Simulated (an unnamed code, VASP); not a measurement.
**Two plane-wave programs on PbSe**

POSCAR

```
PbSe
1.0
    0.0000000000      2.9539620758      2.9539620758
    2.9539620758      0.0000000000      2.9539620758
    2.9539620758      2.9539620758      0.0000000000
Pb Se
1 1
Direct
    0.0000000000      0.0000000000      0.0000000000
    0.5000000000      0.5000000000      0.5000000000
```

INCAR.step1

```
SYSTEM = PbSe
PREC = Accurate ; ENCUT = 520
EDIFF = 1E-5 ; ISMEAR = -1
SIGMA = 0.02 ; LREAL = .False.
LASPH = .True. ; NELM = 80
ALGO = Normal ; ISIF = 2
LWAVE = .True. ; NBANDS = 17
GGA = PE
```

Contents of INCAR.step2:

```
SYSTEM = PbSe
PREC = Accurate ; ENCUT = 520
EDIFF = 1E-6 ; ISMEAR = -1
SIGMA = 0.02 ; LREAL = .False.
LASPH = .True. ; NELM = 80
ALGO = Normal ; ISIF = 2
LWAVE = .False. ; LCHARG = .True.
GGA = PE ; LHFCALC = .True.
HFSCREEN = 0.2079 ; PRECFOCK = Normal
LELF = .True. ; LVHAR = .True.
NBANDS = 17 ; ISTART = 1
```

KPOINTS

```
regular mesh
0
Gamma
  6 6 6
  0 0 0
```

Input for the unnamed code:

```yaml
crystal:
  lattice:
    - [0.0, 2.9539620758, 2.9539620758]
    - [2.9539620758, 0.0, 2.9539620758]
    - [2.9539620758, 2.9539620758, 0.0]
  atoms:
    - { symbol: Pb, position: [0.0, 0.0, 0.0] }
    - { symbol: Se, position: [0.5, 0.5, 0.5] }
kpoints:
  mp_grid: { grid: [6, 6, 6] }
  band_path:
    path:
      - [0.0, 0.0, 0.0]
      - [0.5, 0.0, 0.5]
      - [0.625, 0.25, 0.625]
      - [0.375, 0.375, 0.75]
      - [0.5, 0.5, 0.5]
      - [0.5, 0.25, 0.75]
      - [-0.023438, -0.019857, 0.486898]
    npoints: 1
hamiltonian:
  xc: hse06
scf:
  occupations: { method: fermi_dirac, width: 0.02 }
  n_extra_bands: 4
output:
  forces: true
  stress: true
  eigenvalues: true
  write_density: true
  write_potential: true
  elf: true
  volumetric_format: npy
```

Change from the starting cell: hydrostatic strain -3.8%.

Alike in both runs: task single point; functional HSE06; k mesh 6 × 6 × 6; occupations fermi-dirac, width 0.02 eV; no spin polarisation.

|  | VASP | unnamed code |
| --- | --- | --- |
| version | VASP 6.6.1 | unnamed code |
| potentials or method | VASP PAW PBE potentials, release 64 (Pb_d, Se) | plane waves, PAW |
| plane-wave cutoff (eV) | 520 | 420 |
| valence electrons in the cell | 20 | 30 |

|  | VASP | unnamed code | unnamed code less VASP |
| --- | --- | --- | --- |
| pressure (GPa) | 8.7 | 8.8 | +0.11 |

VASP's potentials hold 20 valence electrons a cell and the unnamed code's 30, so a difference there can come from the potentials and not from the codes. The unnamed code's warnings: stress exchange threshold loose, stress scf threshold loose.

Neither program's run includes spin-orbit coupling.

Cost of the runs:

|  | unnamed code | VASP |
| --- | --- | --- |
| wall time | 91 s | not given |
| run on | 4 threads | 1 core |
| processor | Arm Neoverse N1 | virtual AMD Turin |
| launch command | `dft run input.yaml --threads 4 --pin off --max-ram 5529MiB --backend cpu --events-out ev --progress --plain --runs-dir out` | `mpirun -np 1 vasp_std > vasp.out` |

Each run was timed once on a shared host, so it is rough. A time includes anything else that the run computed. The unnamed code was a development build.
